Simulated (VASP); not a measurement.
Write the native input for VASP 6.6.1 that does the following.

```yaml
Task: electric field gradients
Functional: PBE
Potentials_or_basis: VASP PAW PBE potentials, release 64 (Sb)
Cutoff: 520 eV
k_mesh: 17 × 17 × 17
Occupations: fermi-dirac, width 0.05 eV
Spin: non-collinear spin, zero start, spin-orbit coupling
Starting_moments: "[[0.0, 0.0, 0.0]] μB"
Dipole_correction: no
Further_INCAR_settings: ALGO = Normal; EDIFF = 1e-08; NBANDS = 16
```

The structure of Sb lies in POSCAR:

```
Sb
1.0
   -1.8959232765      1.8959232765      1.8959232765
    1.8959232765     -1.8959232765      1.8959232765
    1.8959232765      1.8959232765     -1.8959232765
Sb
1
Direct
    0.0000000000      0.0000000000      0.0000000000
```

This isn't the form of Sb at room conditions, which is rhombohedral.

One way to write it, as run:

INCAR

```
PREC     = Accurate       # precision mode
ENCUT    = 520            # plane-wave cutoff, eV
EDIFF    = 1E-8           # SCF threshold, eV
ISMEAR   = -1             # smearing method
SIGMA    = 0.05           # smearing width, eV
LREAL    = False          # projectors in reciprocal space
LASPH    = True           # aspherical terms in the spheres
NELM     = 150            # most SCF steps
ALGO     = Normal         # electronic algorithm
ISIF     = 2              # what is computed and relaxed
LWAVE    = False          # write WAVECAR
LCHARG   = False          # write CHGCAR
LNONCOLLINEAR= True           # non-collinear magnetism
MAGMOM   = 0 0 0          # initial moments
LORBIT   = 11             # projections on sites
LSORBIT  = True           # spin-orbit coupling
GGA_COMPAT= False        
LORBMOM  = True         
GGA      = PE             # functional
LEFG     = True         
NBANDS   = 16             # bands
```

KPOINTS

```
regular mesh
0
Gamma
  17 17 17
```

Potentials or basis: VASP PAW PBE potentials, release 64 (Sb).

Command:

```console
$ cat potpaw_PBE.64/Sb/POTCAR > POTCAR
$ mpirun -np 1 vasp_ncl > vasp.out
```

Results of the run:

* Pressure: 0.0 GPa
* Net moment: 0.00 μB per cell
* Largest electric field gradient by atom: zero within the noise of the run
* Valence electrons inside the program's atomic spheres: Sb 2.33

Run time: 2.7 min on 1 thread of Intel Xeon 8259CL, on a shared host, peak memory 0.26 GiB.
